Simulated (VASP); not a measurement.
# CO2 in VASP: single point with PBE

Aim: the single point of CO2 with PBE.

Program: VASP 6.6.1. These are calculated values, not measurements. Logs are shortened: lines on timing, memory, paths and dates and some standing lists are left out, and cuts for length are marked.

## 1. The cell of the first run

The cell holds a disordered packing, 36 atoms: a = 8.589 Å, b = 8.589 Å, c = 8.589 Å, α = 90.00°, β = 90.00°, γ = 90.00°.

## 2. Single point, PBE

Contents of INCAR:

```
  ALGO = Normal
  EDIFF = 1E-6
  ENCUT = 520
  GGA = PE
  GGA_COMPAT = False
  ISIF = 2
  ISMEAR = -1
  LASPH = True
  LCHARG = False
  LREAL = Auto
  LWAVE = False
  NBANDS = 120
  NELM = 120
  PREC = Accurate
  SIGMA = 0.05
```

Contents of KPOINTS:

```
k-points
0
Gamma
  1 1 1
```

Contents of POSCAR:

```
CO2
1.0
    8.5889170000      0.0000000000      0.0000000000
    0.0000000000      8.5889170000      0.0000000000
    0.0000000000      0.0000000000      8.5889170000
C O
12 24
Direct
    0.1112945905      0.2396926178      0.3486702689
    0.3875459502      0.9580835395      0.6101817028
    0.4250244821      0.2291092113      0.8875391391
    0.2975695306      0.8133621503      0.3180028402
    0.9252505293      0.6744389310      0.5303928307
    0.9617044850      0.3927619745      0.7948033495
    0.5576023147      0.3250468016      0.4639467351
    0.7839870848      1.0105232126      0.7318850561
    0.0849001102      0.8212094726      0.0250089738
    0.6795734550      0.6207767522      0.1224368567
    0.4931355141      0.6056293244      0.8254009207
    0.6980623983      0.0259404067      0.2166396532
    0.0740256309      0.3304491125      0.2526046066
    0.1505661307      0.1487498366      0.4412896294
    0.3046367778      0.9378365165      0.7221282963
    0.4726207041      0.9906604057      0.5096917341
    0.3310079723      0.1962179865      0.9818234359
    0.5138249677      0.2583911336      0.7888188930
    0.2358504570      0.7461941942      0.4185859521
    0.3794657697      0.8809143225      0.2297379285
    0.9762697672      0.6993081898      0.6525735433
    0.8697487704      0.6443420049      0.4092599800
    1.0921400218      0.4012962286      0.7513403611
    0.8276247168      0.3805019888      0.8267864272
    0.4302754352      0.3697439386      0.4479028031
    0.6888295695      0.2813742408      0.4764512220
    0.7008799829      0.9767704124      0.8380916942
    0.8756400836      1.0215490498      0.6301260101
    0.0627436498      0.9495725713     -0.0207825969
    0.1325196180      0.7025449192      0.0696595391
    0.5916229019      0.5778376948      0.2148932165
    0.7782238436      0.6501285319      0.0351965213
    0.4001319375      0.5739489624      0.9278701843
    0.5781520534      0.6500004599      0.7324206300
    0.7368100076     -0.0862041163      0.2924582925
    0.6678956148      0.1365829941      0.1506010595
```

Potentials or basis: VASP PAW PBE potentials, release 64 (C, O).

The run is started by

```sh
> cat potpaw_PBE.64/C/POTCAR potpaw_PBE.64/O/POTCAR > POTCAR
> mpirun -np 1 vasp_gam > vasp.out
```

OUTCAR:

```text
EDIFF = 1E-6
   ENCUT = 520
   GGA = PE
   ISIF = 2
   ISMEAR = -1
   LASPH = True
   LREAL = Auto
   NELM = 120
   PREC = Accurate

 ion  position               nearest neighbor table
   1  0.111  0.240  0.349-  14 1.16  13 1.18
   2  0.388  0.958  0.610-  16 1.16  15 1.21
   3  0.425  0.229  0.888-  18 1.17  17 1.18
   4  0.298  0.813  0.318-  19 1.17  20 1.19
   5  0.925  0.674  0.530-  21 1.16  22 1.17
   6  0.962  0.393  0.795-  23 1.18  24 1.19
   7  0.558  0.325  0.464-  25 1.17  26 1.19
   8  0.784  0.011  0.732-  28 1.18  27 1.19
   9  0.085  0.821  0.025-  30 1.16  29 1.19
  10  0.680  0.621  0.122-  31 1.16  32 1.16
  11  0.493  0.606  0.825-  34 1.15  33 1.22
  12  0.698  0.026  0.217-  36 1.14  35 1.21
  13  0.074  0.330  0.253-   1 1.18
  14  0.151  0.149  0.441-   1 1.16
  15  0.305  0.938  0.722-   2 1.21
  16  0.473  0.991  0.510-   2 1.16
  17  0.331  0.196  0.982-   3 1.18
  18  0.514  0.258  0.789-   3 1.17
[... 16 lines left out ...]
  35  0.737  0.914  0.292-  12 1.21
  36  0.668  0.137  0.151-  12 1.14

  LATTYP: Found a simple cubic cell.
 ALAT       =     8.5889170000

  Lattice vectors:

 A1 = (   8.5889170000,   0.0000000000,   0.0000000000)
 A2 = (   0.0000000000,   8.5889170000,   0.0000000000)
 A3 = (   0.0000000000,   0.0000000000,   8.5889170000)

Analysis of symmetry for initial positions (statically):
=====================================================================
 Subroutine PRICEL returns:
 Original cell was already a primitive cell.

 Routine SETGRP: Setting up the symmetry group for a
 simple cubic supercell.

 Subroutine GETGRP returns: Found  1 space group operations
 (whereof  1 operations were pure point group operations)
 out of a pool of 48 trial point group operations.

The static configuration has the point symmetry C_1 .

Analysis of symmetry for dynamics (positions and initial velocities):
=====================================================================
 Subroutine PRICEL returns:
 Original cell was already a primitive cell.

 Routine SETGRP: Setting up the symmetry group for a
 simple cubic supercell.

 Subroutine GETGRP returns: Found  1 space group operations
 (whereof  1 operations were pure point group operations)
 out of a pool of 48 trial point group operations.

The dynamic configuration has the point symmetry C_1 .

 Subroutine INISYM returns: Found  1 space group operations
 (whereof  1 operations are pure point group operations),
 and found     1 'primitive' translations

----------------------------------------------------------------------------------------

                                     Primitive cell

  volume of cell :     633.6001

  direct lattice vectors                    reciprocal lattice vectors
     8.588917000  0.000000000  0.000000000     0.116429114  0.000000000  0.000000000
     0.000000000  8.588917000  0.000000000     0.000000000  0.116429114  0.000000000
     0.000000000  0.000000000  8.588917000     0.000000000  0.000000000  0.116429114

  length of vectors
     8.588917000  8.588917000  8.588917000     0.116429114  0.116429114  0.116429114

  position of ions in fractional coordinates (direct lattice)
     0.111294591  0.239692618  0.348670269
     0.387545950  0.958083540  0.610181703
     0.425024482  0.229109211  0.887539139
     0.297569531  0.813362150  0.318002840
     0.925250529  0.674438931  0.530392831
     0.961704485  0.392761974  0.794803350
[... 28 lines left out ...]
     0.736810008  0.913795884  0.292458293
     0.667895615  0.136582994  0.150601059

  ion indices of the primitive-cell ions
   primitive index   ion index
                 1           1
                 2           2
                 3           3
                 4           4
                 5           5
                 6           6
[... 28 lines left out ...]
                35          35
                36          36

----------------------------------------------------------------------------------------

 KPOINTS: k-points

Automatic generation of k-mesh.
 Grid dimensions read from file:
 generate k-points for:    1    1    1

 Generating k-lattice:

  Cartesian coordinates                     Fractional coordinates (reciprocal lattice)
     0.116429114  0.000000000  0.000000000     1.000000000  0.000000000  0.000000000
     0.000000000  0.116429114  0.000000000     0.000000000  1.000000000  0.000000000
     0.000000000  0.000000000  0.116429114     0.000000000  0.000000000  1.000000000

  Length of vectors
     0.116429114  0.116429114  0.116429114

  Shift w.r.t. Gamma in fractional coordinates (k-lattice)
     0.000000000  0.000000000  0.000000000

 Subroutine IBZKPT returns following result:
 ===========================================

 Found      1 irreducible k-points:

 Following reciprocal coordinates:
            Coordinates               Weight
  0.000000  0.000000  0.000000      1.000000
   k-points           NKPTS =      1   k-points in BZ     NKDIM =      1   number of bands    NBANDS=    120
   number of dos      NEDOS =    301   number of ions     NIONS =     36
   total plane-waves  NPLWV = 262144
   dimension x,y,z NGX =    64 NGY =   64 NGZ =   64
   dimension x,y,z NGXF=   128 NGYF=  128 NGZF=  128
   ions per type =              12  24
   NGX,Y,Z   is equivalent  to a cutoff of  12.39, 12.39, 12.39 a.u.
   NGXF,Y,Z  is equivalent  to a cutoff of  24.78, 24.78, 24.78 a.u.
 SYSTEM =  unknown system
   PREC   = accura    normal or accurate (medium, high low for compatibility)
   ISTART =      0    job   : 0-new  1-cont  2-samecut
   ICHARG =      2    charge: 1-file 2-atom 10-const
   ISPIN  =      1    spin polarized calculation?
   LNONCOLLINEAR =      F non collinear calculations
   LSORBIT =      F    spin-orbit coupling
   LASPH  =      T    aspherical Exc in radial PAW
   ENCUT  =  520.0 eV  38.22 Ry    6.18 a.u.  15.97 15.97 15.97*2*pi/ulx,y,z
   NELM   =    120;   NELMIN=  2; NELMDL= -5     # of ELM steps
   EDIFF  = 0.1E-05   stopping-criterion for ELM
   LREAL  =      T    real-space projection
   EDIFFG = 0.1E-04   stopping-criterion for IOM
   NSW    =      0    number of steps for IOM
[... 5 lines left out ...]
   TEBEG  =    0.0;   TEEND  =   0.0 temperature during run
   PSTRESS=    0.0 pullay stress
   NELECT =     192.0000    total number of electrons
   NUPDOWN=      -1.0000    fix difference up-down
   EMIN   =  10.00;   EMAX   =-10.00  energy-range for DOS
   EFERMI =   0.00;   METHOD = LEGACY
   ISMEAR =    -1;   SIGMA  =   0.05  broadening in eV -4-tet -1-fermi 0-gaus
   EFERMI_NEDOS =   21; number of points for ismear=-14 and -15
   IALGO  =     38    algorithm
   IMIX   =      4    mixing-type and parameters
     AMIX     =   0.40;   BMIX     =  1.00
     AMIX_MAG =   1.60;   BMIX_MAG =  1.00
  volume/ion in A,a.u.               =      17.60       118.77
  Fermi-wavevector in a.u.,A,eV,Ry     =   1.099605  2.077953 16.451238  1.209132
  Thomas-Fermi vector in A             =   2.236003
   LORBIT       =      0    0 simple, 1 ext, 2 COOP (PROOUT), +10 PAW based schemes
   GGA     = PE    functional components
   LHFCALC =     F    Hartree Fock is set to
   AEXX    =    0.0000 exact exchange contribution
   IVDW    =     0    specifies the selected vdW correction
   LEPSILON=     F    determine dielectric tensor
   LRPA    =     F    only Hartree local field effects (RPA)
 non-spin polarized calculation
  energy-cutoff  :      520.00
  volume of cell :      633.60
 maximum number of plane-waves:      8536
 NGX is ok and might be reduce to    64

 number of electron     192.0000013 magnetization

 Free energy of the ion-electron system (eV)
  ---------------------------------------------------
  ext. energy  EPLUGINS =         0.00000000
  ---------------------------------------------------
  free energy    TOTEN  =      -274.74407393 eV

  energy without entropy =     -274.74407393  energy(sigma->0) =     -274.74407393

 E-fermi :  -3.0734     XC(G=0):  -7.0447

 val. band max:       -4.3852839968   @ k =   0.0000   0.0000   0.0000
 cond. band min:       1.7358566915   @ k =   0.0000   0.0000   0.0000
 fundamental gap:      6.1211406883
 Fermi energy:        -3.0733872244

 k-point     1 :       0.0000    0.0000    0.0000
  band No.  band energies     occupation
      1     -25.3162      2.00000
      2     -25.2748      2.00000
      3     -25.2471      2.00000
      4     -25.0472      2.00000
      5     -25.0224      2.00000
      6     -24.9277      2.00000
[... 100 lines left out ...]
    107       3.5273      0.00000
    108       3.5385      0.00000
 [bands above 108 left out]

------------------------ aborting loop because EDIFF is reached ----------------------------------------

  FORCE on cell =-STRESS in cart. coord.  units (eV):
  Direction    XX          YY          ZZ          XY          YZ          ZX
  --------------------------------------------------------------------------------------
  -------------------------------------------------------------------------------------
  Total        0.5005805      6.2174829      6.4066105      0.0397810     -0.8329565      2.7843753
  in kB        1.2658122     15.7220785     16.2003234      0.1005938     -2.1062877      7.0408182
  external PRESSURE =      11.0627381 kB  Pullay stress =       0.0000000 kB

 VOLUME and BASIS-vectors are now :
 -----------------------------------------------------------------------------
  energy-cutoff  :      520.00
  volume of cell :      633.60
      direct lattice vectors                 reciprocal lattice vectors
     8.588917000  0.000000000  0.000000000     0.116429114  0.000000000  0.000000000
     0.000000000  8.588917000  0.000000000     0.000000000  0.116429114  0.000000000
     0.000000000  0.000000000  8.588917000     0.000000000  0.000000000  0.116429114

 POSITION                                       TOTAL-FORCE (eV/Angst)
 -----------------------------------------------------------------------------------
      0.95590      2.05870      2.99470        -0.272065      1.075915     -1.274421
      3.32860      8.22890      5.24080        -2.101318      0.053064      3.562695
      3.65050      1.96780      7.62300        -1.390764     -0.523898      0.965926
      2.55580      6.98590      2.73130         2.113276      0.722867     -0.969343
      7.94690      5.79270      4.55550        -0.807914     -0.523301     -1.465826
      8.26000      3.37340      6.82650        -0.388567     -0.267363     -0.459872
[... 28 lines left out ...]
      6.32840      7.84852      2.51190        -0.786028      1.991509     -1.630061
      5.73650      1.17310      1.29350        -1.112960      3.241310     -2.134308
 -----------------------------------------------------------------------------------
    total drift:                               -0.005546     -0.032399     -0.005227

  FREE ENERGIE OF THE ION-ELECTRON SYSTEM (eV)
  ---------------------------------------------------
  free  energy   TOTEN  =      -274.7440739276 eV

  energy  without entropy=     -274.7440739275  energy(sigma->0) =     -274.74407393
```

It took 2.2 min on 1 thread of Intel Xeon (Emerald Rapids), shared host; peak memory 0.51 GiB.

What came out:

```
Free energy            : -274.7441 eV
Pressure               : 1.1 GPa
Largest force          : 6.499 eV/Å
Band gap on the k mesh : 6.12 eV
```

Forces on the atoms (eV/Å):
```
C   -0.272  1.076 -1.274
C   -2.101  0.053  3.563
C   -1.391 -0.524  0.966
C    2.113  0.723 -0.969
C   -0.808 -0.523 -1.466
C   -0.389 -0.267 -0.460
C    2.030 -0.453 -0.036
C    0.062 -1.424  0.895
C    0.715  2.174 -0.864
C    0.580 -0.602  0.534
C   -4.113 -0.886  4.293
C    1.944 -5.027  3.631
O   -0.018 -0.222  0.355
O    0.251 -0.846  0.839
O    1.614  0.061 -2.392
O    0.622  0.010 -0.657
O    0.510  0.223 -0.155
O    0.653  0.348 -0.638
O   -0.950 -0.495  0.467
O   -1.150 -0.426  0.067
O    0.752  0.488  1.742
O    0.102 -0.067 -0.189
O   -0.645 -0.088  0.526
O    1.245  0.113  0.013
O   -0.634  0.162  0.053
O   -1.366  0.476 -0.069
O    0.608  0.804 -1.203
O   -0.610  0.600  0.345
O   -0.699 -0.770  0.306
O   -0.320 -1.408  0.490
O   -1.612 -0.315  1.233
O    1.089  0.884 -1.478
O    2.318  0.365 -2.536
O    1.769  0.551 -2.168
O   -0.786  1.992 -1.630
O   -1.113  3.241 -2.134
```

Stress tensor (GPa, compression positive):
```
 0.13  0.01  0.70
 0.01  1.57 -0.21
 0.70 -0.21  1.62
```

Caveat: the k points lie up to 0.73 Å⁻¹ apart; the atoms stand as in a frame of molecular dynamics.
